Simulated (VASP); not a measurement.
Sc:

```
CELL_PARAMETERS angstrom
-1.91721 1.91721 1.71760
1.91721 -1.91721 1.71760
1.91721 1.91721 -1.71760
ATOMIC_POSITIONS crystal
Sc 0.00000 0.00000 0.00000
```

Base run:

```yaml
Program: VASP 6.6.1
Functional: r2SCAN
Potentials_or_basis: VASP PAW PBE potentials, release 64 (Sc_sv)
Cutoff: 520 eV
k_mesh: 16 × 16 × 16
Occupations: gaussian, width 0.1 eV
Spin: no spin polarisation
```

Its results: band gap on the k mesh zero (an odd number of electrons rules out a gap without spin polarisation); pressure -0.1 GPa.

Q: The run is repeated on the same cell with these changes: functional from r2SCAN to LDA; potentials or basis from VASP PAW PBE potentials, release 64 (Sc_sv) to VASP PAW LDA potentials, release 64 (Sc_sv). What comes out?

A: Band gap on the k mesh zero (an odd number of electrons rules out a gap without spin polarisation); pressure -5.4 GPa.

Caveats: the PAW data sets were made with another functional, which shifts forces and pressure a little (at least some runs); the cell stands under tension (at least some runs).

Wall time of the runs: LDA single point, 34 s; r2SCAN single point, 2.4 min. They ran on one MPI rank of Intel Xeon Platinum 8259CL (Skylake/Cascade Lake). Launch command: `mpirun -np 1 vasp_std > vasp.out`. The times give a sense of scale, and aren't a controlled comparison. The hosts were shared, so the times are rough.
